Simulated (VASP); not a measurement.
# TaC (Fm-3m) in VASP: electric field gradients with PBE

Aim: the electric field gradients of TaC with PBE.

Program: VASP 6.6.1. These are calculated values, not measurements. Logs are shortened: lines on timing, memory, paths and dates and some standing lists are left out, and cuts for length are marked.

### 1 The cell of the first run

The structure is cubic, space group Fm-3m (No. 225). Conventional cell: a = 4.446 Å, b = 4.446 Å, c = 4.446 Å, α = 90.00°, β = 90.00°, γ = 90.00°. Ta (site symmetry m-3m) has 6 C at 2.22 Å within 2.9 Å. C (site symmetry m-3m) has 6 Ta at 2.22 Å within 2.9 Å.

### 2 Electric field gradients, PBE

File INCAR:

```
SYSTEM = TaC
PREC = Accurate
ENCUT = 520
EDIFF = 1E-8
ISMEAR = -1
SIGMA = 0.05
LREAL = .False.
LASPH = .True.
NELM = 120
ALGO = Normal
ISIF = 2
LWAVE = .False.
LCHARG = .False.
GGA = PE
LEFG = .True.
NBANDS = 14
GGA_COMPAT = .False.
```

File KPOINTS:

```
regular mesh
0
Gamma
  10 10 10
  0 0 0
```

File POSCAR:

```
TaC
1.0
    0.0000000000      2.2230000000      2.2230000000
    2.2230000000      0.0000000000      2.2230000000
    2.2230000000      2.2230000000      0.0000000000
Ta C
1 1
Direct
    0.0000000000      0.0000000000      0.0000000000
    0.5000000000      0.5000000000      0.5000000000
```

Potentials or basis: VASP PAW PBE potentials, release 64 (Ta_pv, C).

Launch:

```
$ cat potpaw_PBE.64/Ta_pv/POTCAR potpaw_PBE.64/C/POTCAR > POTCAR
$ mpirun -np 1 vasp_std > vasp.out
```

OUTCAR:

```text
SYSTEM = TaC
   PREC = Accurate
   ENCUT = 520
   EDIFF = 1E-8
   ISMEAR = -1
   LREAL = .False.
   LASPH = .True.
   NELM = 120
   ISIF = 2
   GGA = PE

 ion  position               nearest neighbor table
   1  0.000  0.000  0.000-   2 2.22   2 2.22   2 2.22   2 2.22   2 2.22   2 2.22
   2  0.500  0.500  0.500-   1 2.22   1 2.22   1 2.22   1 2.22   1 2.22   1 2.22

  LATTYP: Found a face centered cubic cell.
 ALAT       =     4.4460000000

  Lattice vectors:

 A1 = (   0.0000000000,   2.2230000000,   2.2230000000)
 A2 = (   2.2230000000,   0.0000000000,   2.2230000000)
 A3 = (   2.2230000000,   2.2230000000,   0.0000000000)

Analysis of symmetry for initial positions (statically):
=====================================================================
 Subroutine PRICEL returns:
 Original cell was already a primitive cell.

 Routine SETGRP: Setting up the symmetry group for a
 face centered cubic supercell.

 Subroutine GETGRP returns: Found 48 space group operations
 (whereof 48 operations were pure point group operations)
 out of a pool of 48 trial point group operations.

The static configuration has the point symmetry O_h .

Analysis of symmetry for dynamics (positions and initial velocities):
=====================================================================
 Subroutine PRICEL returns:
 Original cell was already a primitive cell.

 Routine SETGRP: Setting up the symmetry group for a
 face centered cubic supercell.

 Subroutine GETGRP returns: Found 48 space group operations
 (whereof 48 operations were pure point group operations)
 out of a pool of 48 trial point group operations.

The dynamic configuration has the point symmetry O_h .

 Subroutine INISYM returns: Found 48 space group operations
 (whereof 48 operations are pure point group operations),
 and found     1 'primitive' translations

----------------------------------------------------------------------------------------

                                     Primitive cell

  volume of cell :      21.9709

  direct lattice vectors                    reciprocal lattice vectors
     0.000000000  2.223000000  2.223000000    -0.224921278  0.224921278  0.224921278
     2.223000000  0.000000000  2.223000000     0.224921278 -0.224921278  0.224921278
     2.223000000  2.223000000  0.000000000     0.224921278  0.224921278 -0.224921278

  length of vectors
     3.143796749  3.143796749  3.143796749     0.389575080  0.389575080  0.389575080

  position of ions in fractional coordinates (direct lattice)
     0.000000000  0.000000000  0.000000000
     0.500000000  0.500000000  0.500000000

  ion indices of the primitive-cell ions
   primitive index   ion index
                 1           1
                 2           2

----------------------------------------------------------------------------------------

 KPOINTS: regular mesh

Automatic generation of k-mesh.
 Grid dimensions read from file:
 generate k-points for:   10   10   10

 Generating k-lattice:

  Cartesian coordinates                     Fractional coordinates (reciprocal lattice)
    -0.022492128  0.022492128  0.022492128     0.100000000  0.000000000  0.000000000
     0.022492128 -0.022492128  0.022492128     0.000000000  0.100000000  0.000000000
     0.022492128  0.022492128 -0.022492128     0.000000000  0.000000000  0.100000000

  Length of vectors
     0.038957508  0.038957508  0.038957508

  Shift w.r.t. Gamma in fractional coordinates (k-lattice)
     0.000000000  0.000000000  0.000000000

 Subroutine IBZKPT returns following result:
 ===========================================

 Found     47 irreducible k-points:

 Following reciprocal coordinates:
            Coordinates               Weight
  0.000000  0.000000  0.000000      1.000000
  0.100000  0.000000  0.000000      8.000000
  0.200000  0.000000  0.000000      8.000000
  0.300000  0.000000  0.000000      8.000000
  0.400000  0.000000  0.000000      8.000000
  0.500000  0.000000  0.000000      4.000000
[... 16 lines left out ...]
  0.300000  0.300000  0.000000      6.000000
  0.400000  0.300000  0.000000     24.000000
 [... further k-points ...]
   k-points           NKPTS =     47   k-points in BZ     NKDIM =     47   number of bands    NBANDS=     14
   number of dos      NEDOS =    301   number of ions     NIONS =      2
   total plane-waves  NPLWV =  13824
   dimension x,y,z NGX =    24 NGY =   24 NGZ =   24
   dimension x,y,z NGXF=    48 NGYF=   48 NGZF=   48
   ions per type =               1   1
   NGX,Y,Z   is equivalent  to a cutoff of  12.69, 12.69, 12.69 a.u.
   NGXF,Y,Z  is equivalent  to a cutoff of  25.38, 25.38, 25.38 a.u.
 SYSTEM =  TaC
   PREC   = accura    normal or accurate (medium, high low for compatibility)
   ISTART =      0    job   : 0-new  1-cont  2-samecut
   ICHARG =      2    charge: 1-file 2-atom 10-const
   ISPIN  =      1    spin polarized calculation?
   LNONCOLLINEAR =      F non collinear calculations
   LSORBIT =      F    spin-orbit coupling
   LASPH  =      T    aspherical Exc in radial PAW
   ENCUT  =  520.0 eV  38.22 Ry    6.18 a.u.   5.85  5.85  5.85*2*pi/ulx,y,z
   NELM   =    120;   NELMIN=  2; NELMDL= -5     # of ELM steps
   EDIFF  = 0.1E-07   stopping-criterion for ELM
   LREAL  =      F    real-space projection
   EDIFFG = 0.1E-06   stopping-criterion for IOM
   NSW    =      0    number of steps for IOM
   IBRION =     -1    ionic relax: 0-MD 1-quasi-New 2-CG
   NFREE  =      0    steps in history (QN), initial steepest desc. (CG)
   ISIF   =      2    stress and relaxation
   ISYM   =      2    0-nonsym 1-usesym 2-fastsym
   POTIM  = 0.5000    time-step for ionic-motion
   TEBEG  =    0.0;   TEEND  =   0.0 temperature during run
   PSTRESS=    0.0 pullay stress
   NELECT =      15.0000    total number of electrons
   NUPDOWN=      -1.0000    fix difference up-down
   EMIN   =  10.00;   EMAX   =-10.00  energy-range for DOS
   EFERMI =   0.00;   METHOD = LEGACY
   ISMEAR =    -1;   SIGMA  =   0.05  broadening in eV -4-tet -1-fermi 0-gaus
   EFERMI_NEDOS =   21; number of points for ismear=-14 and -15
   IALGO  =     38    algorithm
   IMIX   =      4    mixing-type and parameters
     AMIX     =   0.40;   BMIX     =  1.00
     AMIX_MAG =   1.60;   BMIX_MAG =  1.00
  volume/ion in A,a.u.               =      10.99        74.13
  Fermi-wavevector in a.u.,A,eV,Ry     =   1.441526  2.724089 28.272865  2.077997
  Thomas-Fermi vector in A             =   2.560148
   LORBIT       =      0    0 simple, 1 ext, 2 COOP (PROOUT), +10 PAW based schemes
   GGA     = PE    functional components
   LHFCALC =     F    Hartree Fock is set to
   AEXX    =    0.0000 exact exchange contribution
   IVDW    =     0    specifies the selected vdW correction
   LEPSILON=     F    determine dielectric tensor
   LRPA    =     F    only Hartree local field effects (RPA)
 non-spin polarized calculation
  energy-cutoff  :      520.00
  volume of cell :       21.97
 maximum number of plane-waves:       609
   NGX = 11   NGY = 11   NGZ = 11

 number of electron      15.0000001 magnetization

 Free energy of the ion-electron system (eV)
  ---------------------------------------------------
  ext. energy  EPLUGINS =         0.00000000
  ---------------------------------------------------
  free energy    TOTEN  =       -22.20266077 eV

  energy without entropy =      -22.20028273  energy(sigma->0) =      -22.20147175

 E-fermi :   8.4098     XC(G=0): -13.2352

 val. band max:        8.3722962610   @ k =   0.2000   0.0000   0.0000
 cond. band min:       8.5748550560   @ k =  -0.4000   0.3000   0.0000
 fundamental gap:      0.2025587950
 Fermi energy:         8.4098470033

 k-point     1 :       0.0000    0.0000    0.0000
  band No.  band energies     occupation
      1     -26.5872      2.00000
      2     -26.5872      2.00000
      3     -26.5872      2.00000
      4      -6.4051      2.00000
      5       7.1161      2.00000
      6       7.1161      2.00000
      7       7.1161      2.00000
      8       7.9726      1.99968
      9       7.9726      1.99968
     10       7.9726      1.99968
     11       9.1228      0.00000
     12       9.1228      0.00000
     13      15.1078      0.00000
     14      18.5170      0.00000
[... 377 lines left out ...]
      1     -27.1211      2.00000
      2     -26.8039      2.00000
      3     -26.7815      2.00000
      4      -4.0373      2.00000
      5       2.4129      2.00000
      6       4.0918      2.00000
      7       5.7388      2.00000
      8       6.6098      2.00000
      9      11.2299      0.00000
     10      12.5103      0.00000
     11      12.7332      0.00000
     12      15.7566      0.00000
     13      18.8786      0.00000
     14      20.5964      0.00000

 [... further k-points ...]

------------------------ aborting loop because EDIFF is reached ----------------------------------------

  FORCE on cell =-STRESS in cart. coord.  units (eV):
  Direction    XX          YY          ZZ          XY          YZ          ZX
  --------------------------------------------------------------------------------------
  -------------------------------------------------------------------------------------
  Total        1.0076743      1.0076743      1.0076743      0.0000000      0.0000000     -0.0000000
  in kB       73.4822420     73.4822420     73.4822420      0.0000000      0.0000000     -0.0000000
  external PRESSURE =      73.4822420 kB  Pullay stress =       0.0000000 kB

 VOLUME and BASIS-vectors are now :
 -----------------------------------------------------------------------------
  energy-cutoff  :      520.00
  volume of cell :       21.97
      direct lattice vectors                 reciprocal lattice vectors
     0.000000000  2.223000000  2.223000000    -0.224921278  0.224921278  0.224921278
     2.223000000  0.000000000  2.223000000     0.224921278 -0.224921278  0.224921278
     2.223000000  2.223000000  0.000000000     0.224921278  0.224921278 -0.224921278

 POSITION                                       TOTAL-FORCE (eV/Angst)
 -----------------------------------------------------------------------------------
      0.00000      0.00000      0.00000         0.000000      0.000000      0.000000
      2.22300      2.22300      2.22300        -0.000000      0.000000     -0.000000
 -----------------------------------------------------------------------------------
    total drift:                                0.000000     -0.000000     -0.000000

  FREE ENERGIE OF THE ION-ELECTRON SYSTEM (eV)
  ---------------------------------------------------
  free  energy   TOTEN  =       -22.2026607709 eV

  energy  without entropy=      -22.2002827288  energy(sigma->0) =      -22.20147175

 Electric field gradients (V/A^2)
---------------------------------------------------------------------
 ion       V_xx      V_yy      V_zz      V_xy      V_xz      V_yz
---------------------------------------------------------------------
   1      -0.000    -0.000    -0.000    -0.000    -0.000    -0.000
   2       0.000    -0.000    -0.000     0.000     0.000     0.000
---------------------------------------------------------------------

 Electric field gradients after diagonalization (V/A^2)
 (convention: |V_zz| > |V_xx| > |V_yy|)
----------------------------------------------------------------------
 ion       V_xx      V_yy      V_zz     asymmetry (V_yy - V_xx)/ V_zz
----------------------------------------------------------------------
   1       0.000     0.000    -0.001       0.000
   2      -0.000    -0.000     0.001       0.000
----------------------------------------------------------------------

           NMR quadrupolar parameters

 Cq : quadrupolar parameter    Cq=e*Q*V_zz/h
 eta: asymmetry parameters     (V_yy - V_xx)/ V_zz
 Q  : nuclear electric quadrupole moment in mb (millibarn)
----------------------------------------------------------------------
 ion       Cq(MHz)       eta       Q (mb)
----------------------------------------------------------------------
   1      -0.000       0.000       1.000
   2       0.000       0.000       1.000
----------------------------------------------------------------------
```

Run time: 37 s. Hardware: 1 thread of AMD EPYC 7R43 (Zen 3), shared host; peak memory 0.1 GiB.

What came out:

| Item | Value |
| --- | --- |
| Free energy | -22.2027 eV |
| Pressure | 7.3 GPa |
| Band gap on the k mesh | zero (an odd number of electrons rules out a gap without spin polarisation) |
| Largest electric field gradient by atom | under 0.05 V/Å² on every atom |

Caveat: the cell stands under pressure; spin-orbit coupling is left out, which moves the levels of the heavy elements.

The gap in the log of VASP goes by the Fermi energy; the results here count the filled bands.